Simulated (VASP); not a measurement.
# Ti3H in VASP: further runs, part 4 of 4

VASP 6.6.1.

## Step 5: Single point, PBE

File INCAR:

```
SYSTEM = Ti3H
PREC = Accurate
ENCUT = 520
EDIFF = 1E-6
ISMEAR = 0
SIGMA = 0.1
LREAL = .FALSE.
LASPH = .TRUE.
NELM = 60
ALGO = Normal
ISIF = 2
LWAVE = .FALSE.
LCHARG = .FALSE.
LDIPOL = .TRUE.
IDIPOL = 3
DIPOL = 0.5 0.5 0.331
GGA = PE
NBANDS = 47
```

File KPOINTS:

```
Automatic mesh
0
G
  6 6 1
  0 0 0
```

File POSCAR:

```
Ti3H
1.0
    4.6037402166      0.0000000000      0.0000000000
   -2.3018701083      3.9869559800      0.0000000000
    0.0000000000      0.0000000000     22.4968207969
Ti H
6 2
Direct
    0.6666666667      0.3333333333      0.1778029010
    0.3333333333      0.6666666667      0.2195747826
    0.0000000000      0.0000000000      0.2613466643
    0.6666666667      0.3333333333      0.2980472831
    0.3333333333      0.6666666667      0.3304570154
    0.0000000000      0.0000000000      0.3776898467
    0.2757079166      0.7242920834      0.4932617323
    0.3909587501      0.6090412499      0.4932617323
```

Potentials or basis: VASP PAW PBE potentials, release 64 (Ti_sv, H).

Command:

```bash
$ cat potpaw_PBE.64/Ti_sv/POTCAR potpaw_PBE.64/H/POTCAR > POTCAR
$ mpirun -np 1 vasp_std > vasp.out
```

OUTCAR:

```text
SYSTEM = Ti3H
   PREC = Accurate
   ENCUT = 520
   EDIFF = 1E-6
   ISMEAR = 0
   LREAL = .FALSE.
   LASPH = .TRUE.
   NELM = 60
   ISIF = 2
   GGA = PE

 ion  position               nearest neighbor table
   1  0.667  0.333  0.178-   4 2.71   2 2.82   2 2.82   2 2.82
   2  0.333  0.667  0.220-   5 2.49   1 2.82   1 2.82   3 2.82   1 2.82   3 2.82   3 2.82
   3  0.000  0.000  0.261-   6 2.62   4 2.78   4 2.78   4 2.78   2 2.82   2 2.82   2 2.82
   4  0.667  0.333  0.298-   1 2.71   5 2.76   5 2.76   5 2.76   3 2.78   3 2.78   3 2.78
   5  0.333  0.667  0.330-   2 2.49   4 2.76   4 2.76   4 2.76   6 2.86   6 2.86   6 2.86
   6  0.000  0.000  0.378-   3 2.62   5 2.86   5 2.86   5 2.86
   7  0.276  0.724  0.493-
   8  0.391  0.609  0.493-

  LATTYP: Found a hexagonal cell.
 ALAT       =     4.6037402166
 C/A-ratio  =     4.8866399359

  Lattice vectors:

 A1 = (   4.6037402166,   0.0000000000,   0.0000000000)
 A2 = (  -2.3018701083,   3.9869559800,   0.0000000000)
 A3 = (   0.0000000000,   0.0000000000,  22.4968207969)

Analysis of symmetry for initial positions (statically):
=====================================================================
 Subroutine PRICEL returns:
 Original cell was already a primitive cell.

 Routine SETGRP: Setting up the symmetry group for a
 hexagonal supercell.

 Subroutine GETGRP returns: Found  2 space group operations
 (whereof  2 operations were pure point group operations)
 out of a pool of 24 trial point group operations.

The static configuration has the point symmetry C_1h.

Analysis of symmetry for dynamics (positions and initial velocities):
=====================================================================
 Subroutine PRICEL returns:
 Original cell was already a primitive cell.

 Routine SETGRP: Setting up the symmetry group for a
 hexagonal supercell.

 Subroutine GETGRP returns: Found  2 space group operations
 (whereof  2 operations were pure point group operations)
 out of a pool of 24 trial point group operations.

The dynamic configuration has the point symmetry C_1h.

 Subroutine INISYM returns: Found  2 space group operations
 (whereof  2 operations are pure point group operations),
 and found     1 'primitive' translations

----------------------------------------------------------------------------------------

                                     Primitive cell

  volume of cell :     412.9271

  direct lattice vectors                    reciprocal lattice vectors
     4.603740217  0.000000000  0.000000000     0.217214689  0.125408959  0.000000000
    -2.301870108  3.986955980  0.000000000     0.000000000  0.250817918  0.000000000
     0.000000000  0.000000000 22.496820797     0.000000000  0.000000000  0.044450725

  length of vectors
     4.603740217  4.603740217 22.496820797     0.250817918  0.250817918  0.044450725

  position of ions in fractional coordinates (direct lattice)
     0.666666667  0.333333333  0.177802901
     0.333333333  0.666666667  0.219574783
     0.000000000  0.000000000  0.261346664
     0.666666667  0.333333333  0.298047283
[... 56 lines left out ...]
  0.333333  0.333333  0.000000      2.000000
   k-points           NKPTS =     13   k-points in BZ     NKDIM =     13   number of bands    NBANDS=     47
   number of dos      NEDOS =    301   number of ions     NIONS =      8
   total plane-waves  NPLWV = 217728
   dimension x,y,z NGX =    36 NGY =   36 NGZ =  168
   dimension x,y,z NGXF=    72 NGYF=   72 NGZF=  336
   ions per type =               6   2
   NGX,Y,Z   is equivalent  to a cutoff of  13.00, 13.00, 12.41 a.u.
   NGXF,Y,Z  is equivalent  to a cutoff of  26.00, 26.00, 24.83 a.u.
 SYSTEM =  Ti3H
   PREC   = accura    normal or accurate (medium, high low for compatibility)
   ISTART =      0    job   : 0-new  1-cont  2-samecut
   ICHARG =      2    charge: 1-file 2-atom 10-const
   ISPIN  =      1    spin polarized calculation?
   LNONCOLLINEAR =      F non collinear calculations
   LSORBIT =      F    spin-orbit coupling
   LASPH  =      T    aspherical Exc in radial PAW
   ENCUT  =  520.0 eV  38.22 Ry    6.18 a.u.   8.56  8.56 41.83*2*pi/ulx,y,z
   NELM   =     60;   NELMIN=  2; NELMDL= -5     # of ELM steps
   EDIFF  = 0.1E-05   stopping-criterion for ELM
   LREAL  =      F    real-space projection
   EDIFFG = 0.1E-04   stopping-criterion for IOM
   NSW    =      0    number of steps for IOM
   IBRION =     -1    ionic relax: 0-MD 1-quasi-New 2-CG
   NFREE  =      0    steps in history (QN), initial steepest desc. (CG)
   ISIF   =      2    stress and relaxation
   ISYM   =      2    0-nonsym 1-usesym 2-fastsym
   POTIM  = 0.5000    time-step for ionic-motion
   TEBEG  =    0.0;   TEEND  =   0.0 temperature during run
   PSTRESS=    0.0 pullay stress
   NELECT =      74.0000    total number of electrons
   NUPDOWN=      -1.0000    fix difference up-down
   EMIN   =  10.00;   EMAX   =-10.00  energy-range for DOS
   EFERMI =   0.00;   METHOD = LEGACY
   ISMEAR =     0;   SIGMA  =   0.10  broadening in eV -4-tet -1-fermi 0-gaus
   EFERMI_NEDOS =   21; number of points for ismear=-14 and -15
   IALGO  =     38    algorithm
   IMIX   =      4    mixing-type and parameters
     AMIX     =   0.40;   BMIX     =  1.00
     AMIX_MAG =   1.60;   BMIX_MAG =  1.00
  volume/ion in A,a.u.               =      51.62       348.32
  Fermi-wavevector in a.u.,A,eV,Ry     =   0.922984  1.744187 11.590801  0.851900
  Thomas-Fermi vector in A             =   2.048571
   LORBIT       =      0    0 simple, 1 ext, 2 COOP (PROOUT), +10 PAW based schemes
   GGA     = PE    functional components
   LHFCALC =     F    Hartree Fock is set to
   AEXX    =    0.0000 exact exchange contribution
   IVDW    =     0    specifies the selected vdW correction
   LEPSILON=     F    determine dielectric tensor
   LRPA    =     F    only Hartree local field effects (RPA)
 non-spin polarized calculation
 Gauss-broadening in eV      SIGMA  =   0.10
  energy-cutoff  :      520.00
  volume of cell :      412.93
 maximum number of plane-waves:     11163
 NGX is ok and might be reduce to    36

 dipolmoment           0.000000      0.000000      0.112085 electrons x Angstroem

 number of electron      73.9999981 magnetization

 dipolmoment           0.000000      0.000000     -0.024936 electrons x Angstroem

 Free energy of the ion-electron system (eV)
  ---------------------------------------------------
  ext. energy  EPLUGINS =         0.00000000
  ---------------------------------------------------
  free energy    TOTEN  =       -48.12649573 eV

  energy without entropy =      -48.05970945  energy(sigma->0) =      -48.09310259

 E-fermi :  -0.2348     XC(G=0):  -4.1777

 val. band max:       -0.2364807640   @ k =   0.3333   0.3333   0.0000
 cond. band min:      -0.2206077595   @ k =   0.3333   0.3333   0.0000
 fundamental gap:      0.0158730045
 Fermi energy:        -0.2347939479

 k-point     1 :       0.0000    0.0000    0.0000
  band No.  band energies     occupation
      1     -57.2980      2.00000
      2     -57.2597      2.00000
      3     -56.7134      2.00000
      4     -56.5957      2.00000
      5     -56.5404      2.00000
      6     -56.4414      2.00000
[... 639 lines left out ...]
     46       1.1202      0.00000
     47       1.2124      0.00000

------------------------ aborting loop because EDIFF is reached ----------------------------------------

 vacuum level on the upper side and lower side of the slab       (xc-potential included)        -0.303        -0.060

  FORCE on cell =-STRESS in cart. coord.  units (eV):
  Direction    XX          YY          ZZ          XY          YZ          ZX
  --------------------------------------------------------------------------------------
  -------------------------------------------------------------------------------------
  Total       -6.0464321     -4.5292068     -0.8092512      1.3139557     -0.0449548      0.0778639
  in kB      -23.4604516    -17.5735432     -3.1399341      5.0982122     -0.1744267      0.3021158
  external PRESSURE =     -14.7246430 kB  Pullay stress =       0.0000000 kB

 VOLUME and BASIS-vectors are now :
 -----------------------------------------------------------------------------
  energy-cutoff  :      520.00
  volume of cell :      412.93
      direct lattice vectors                 reciprocal lattice vectors
     4.603740217  0.000000000  0.000000000     0.217214689  0.125408959  0.000000000
    -2.301870108  3.986955980  0.000000000     0.000000000  0.250817918  0.000000000
     0.000000000  0.000000000 22.496820797     0.000000000  0.000000000  0.044450725

 POSITION                                       TOTAL-FORCE (eV/Angst)
 -----------------------------------------------------------------------------------
      2.30187      1.32899      4.00000         0.004228     -0.002441      0.135265
     -0.00000      2.65797      4.93973        -0.003877      0.002239      0.502193
      0.00000      0.00000      5.87947        -0.003527      0.002036     -0.527480
      2.30187      1.32899      6.70512        -0.000043      0.000025     -0.008189
     -0.00000      2.65797      7.43423         0.001019     -0.000589     -0.019959
      0.00000      0.00000      8.49682        -0.026584      0.015348     -0.168244
     -0.39794      2.88772     11.09682         2.936021     -1.695112      0.045002
      0.39794      2.42822     11.09682        -2.907237      1.678494      0.041413
 -----------------------------------------------------------------------------------
    total drift:                                0.000006     -0.000004      0.000547

  FREE ENERGIE OF THE ION-ELECTRON SYSTEM (eV)
  ---------------------------------------------------
  free  energy   TOTEN  =       -48.1264957315 eV

  energy  without entropy=      -48.0597094456  energy(sigma->0) =      -48.09310259

 vacuum level on the upper side and lower side of the slab         2.796         3.049
```

Run time: 6.2 min. Hardware: 1 thread of AMD EPYC 9R45 (Zen 5), shared host; peak memory 0.53 GiB.

What came out:

```
Free energy            : -48.1265 eV
Largest force          : 3.391 eV/Å
Band gap on the k mesh : zero (bands 37 and 38 overlap by 0.24 eV)
```

Forces on the atoms (eV/Å):
```
Ti   0.004 -0.002  0.135
Ti  -0.004  0.002  0.502
Ti  -0.004  0.002 -0.527
Ti   0.000  0.000 -0.008
Ti   0.001 -0.001 -0.020
Ti  -0.027  0.015 -0.168
H    2.936 -1.695  0.045
H   -2.907  1.678  0.041
```

## Step 6: The runs side by side

| cell | gap on the mesh (eV) | largest force (eV/Å) |
| --- | --- | --- |
| as given, atomic positions A | none | 4.00 |
| as given, atomic positions B | none | 1.70 |
| as given, atomic positions C | none | 2.42 |
| as given, atomic positions D | none | 3.39 |

Alike in all rows: task single point; level PBE; potentials or basis VASP PAW PBE potentials, release 64 (Ti_sv, H); no spin polarisation; k mesh 6 × 6 × 1; cutoff (eV) 520; smearing gaussian 0.1 eV.

Total energies depend on the potentials used, so only differences within one code and one set of settings carry meaning.

The gap in the log of VASP goes by the Fermi energy; the results here count the filled bands.